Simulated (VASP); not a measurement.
Y: single point with PBEsol

The system is Y.

```
CELL_PARAMETERS angstrom
4.88000 0.00000 0.00000
-2.44000 4.22620 0.00000
0.00000 0.00000 3.98000
ATOMIC_POSITIONS crystal
Y 0.00000 0.00000 0.00000
```

* Program: VASP 6.6.1
* Task: single point
* Functional: PBEsol
* Potentials or basis: VASP PAW PBE potentials, release 64 (Y_sv)
* Cutoff: 400 eV
* k mesh: 9 × 9 × 8
* Occupations: gaussian, width 0.1 eV
* Spin: no spin polarisation

* Pressure: -5.9 GPa
* Band gap on the k mesh: zero (an odd number of electrons rules out a gap without spin polarisation)

Stress tensor (GPa, compression positive):
```
-5.67  0.00  0.00
 0.00 -5.67  0.00
 0.00  0.00 -6.27
```

Levels at points of the mesh, in eV from the Fermi level:
```
           k point  band 3  band 4  band 5  band 6  band 7  band 8
(0.00, 0.00, 0.00)  -24.67  -24.45   -2.99   -0.18    0.67    0.67
(0.00, 0.00, 0.50)  -24.66  -24.54   -1.12    0.07    0.85    0.85
```

Run time: 27 s on 1 thread of Intel Xeon 8481C (shared host), peak memory 0.2 GiB.

Caveat: the PAW data sets were made with another functional, which shifts forces and pressure a little.
